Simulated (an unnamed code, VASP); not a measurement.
**Two plane-wave programs on HC20**

INCAR

```
ALGO = Fast ; DIPOL = 0.5 0.5 0.303
EDIFF = 1E-6 ; ENCUT = 520
GGA = PE ; IDIPOL = 3
ISIF = 2 ; ISMEAR = 0
IVDW = 12 ; LASPH = True
LCHARG = False ; LDIPOL = True
LREAL = Auto ; LWAVE = False
NBANDS = 56 ; NELM = 80
PREC = Accurate ; SIGMA = 0.1
```

The input KPOINTS:

```
k-points
0
Gamma
  6 4 1
```

The input POSCAR:

```
HC20
1.0
    4.9292027291      0.0000000000      0.0000000000
    0.0000000000      6.8054113579      0.0000000000
    0.0000000000      0.0000000000     22.2346643469
C H
20 1
Direct
    0.3122885183      0.2500141188      0.1798992752
    0.8122885183      0.2500141188      0.1798992752
    0.0622635010      0.2500141188      0.2119095571
    0.5622635010      0.2500141188      0.2119095571
    0.1871989222      0.7499858812      0.2279080302
    0.6871989222      0.7499858812      0.2279080302
    0.4371739048      0.7499858812      0.2599183120
    0.9371739048      0.7499858812      0.2599183120
    0.0621093260      0.2500141188      0.2759167852
    0.5621093260      0.2500141188      0.2759167852
    0.3120409925      0.2500133946      0.3071026518
    0.8120409925      0.2500133946      0.3071026518
    0.4371093881      0.7499905632      0.3309339292
    0.9371093881      0.7499905632      0.3309339292
    0.1866551682      0.7499900467      0.3565506911
    0.6866551682      0.7499900467      0.3565506911
    0.3119519864      0.2500147752      0.3740490919
    0.8119519864      0.2500147752      0.3740490919
    0.0621664184      0.2500173699      0.4018349100
    0.5621664184      0.2500173699      0.4018349100
    0.2288330851      0.7500173699      0.5142719570
```

Input for the unnamed code:

```yaml
crystal:
  lattice:
    - [4.9292027291, 0.0, 0.0]
    - [0.0, 6.8054113579, 0.0]
    - [0.0, 0.0, 22.2346643469]
  atoms:
    - { symbol: C, position: [0.3122885183, 0.2500141188, 0.1798992752] }
    - { symbol: C, position: [0.8122885183, 0.2500141188, 0.1798992752] }
    - { symbol: C, position: [0.062263501, 0.2500141188, 0.2119095571] }
    - { symbol: C, position: [0.562263501, 0.2500141188, 0.2119095571] }
    - { symbol: C, position: [0.1871989222, 0.7499858812, 0.2279080302] }
    - { symbol: C, position: [0.6871989222, 0.7499858812, 0.2279080302] }
    - { symbol: C, position: [0.4371739048, 0.7499858812, 0.259918312] }
    - { symbol: C, position: [0.9371739048, 0.7499858812, 0.259918312] }
    - { symbol: C, position: [0.062109326, 0.2500141188, 0.2759167852] }
    - { symbol: C, position: [0.562109326, 0.2500141188, 0.2759167852] }
    - { symbol: C, position: [0.3120409925, 0.2500133946, 0.3071026518] }
    - { symbol: C, position: [0.8120409925, 0.2500133946, 0.3071026518] }
    - { symbol: C, position: [0.4371093881, 0.7499905632, 0.3309339292] }
    - { symbol: C, position: [0.9371093881, 0.7499905632, 0.3309339292] }
    - { symbol: C, position: [0.1866551682, 0.7499900467, 0.3565506911] }
    - { symbol: C, position: [0.6866551682, 0.7499900467, 0.3565506911] }
    - { symbol: C, position: [0.3119519864, 0.2500147752, 0.3740490919] }
    - { symbol: C, position: [0.8119519864, 0.2500147752, 0.3740490919] }
    - { symbol: C, position: [0.0621664184, 0.2500173699, 0.40183491] }
    - { symbol: C, position: [0.5621664184, 0.2500173699, 0.40183491] }
    - { symbol: H, position: [0.2288330851, 0.7500173699, 0.514271957] }
basis:
  ecutwfc: 420
kpoints:
  mp_grid: { grid: [6, 4, 1] }
hamiltonian:
  xc: pbe
  pseudopotentials: { kind: paw, paw: { folder: soft_1 } }
  dispersion: d3bj
scf:
  occupations: { method: gaussian, width: 0.1 }
output:
  forces: true
  eigenvalues: true
  write_density: true
  write_potential: true
  elf: true
  volumetric_format: npy
efield:
  axis: 3
  dipole_correction: true
  ramp_width: 0.04
```

Alike in both runs: task single point; functional PBE; dispersion D3(BJ); k mesh 6 × 4 × 1; occupations gaussian, width 0.1 eV; no spin polarisation.

|  | VASP | unnamed code |
| --- | --- | --- |
| version | VASP 6.6.1 | unnamed code |
| potentials or method | VASP PAW PBE potentials, release 64 (C, H) | scalar-relativistic, plane waves, PAW |
| plane-wave cutoff (eV) | 520 | 420 |
| valence electrons in the cell | 81 | 81 |

The unnamed code gave:

```
gap on the k mesh at the Fermi level (eV) : none
rms of the force components (eV/Å)        : 1.101
```

Question: Which values does VASP return?

Answer: gap on the k mesh at the Fermi level (eV): none; rms of the force components (eV/Å): 1.093.

Atom by atom the forces differ by 0.012 eV/Å (rms over components). A gap of «none» marks a metal or a gap that the smearing closes. The unnamed code's warnings: vacuum below fermi, xc potential rough in thin density.

Run times:

|  | unnamed code | VASP |
| --- | --- | --- |
| wall time | 70 s | not given |
| run on | 4 threads | 1 core |
| processor | Arm Neoverse N1 | virtual AMD Turin |
| launch command | `dft run input.yaml --threads 4 --pin off --max-ram 12288MiB --backend cpu --events-out ev --progress --plain --runs-dir out` | `mpirun -np 1 vasp_std > vasp.out` |

Each run was timed once on a host shared with other jobs, which can slow it. A run may also have computed things that aren't shown. The unnamed code was a development build.
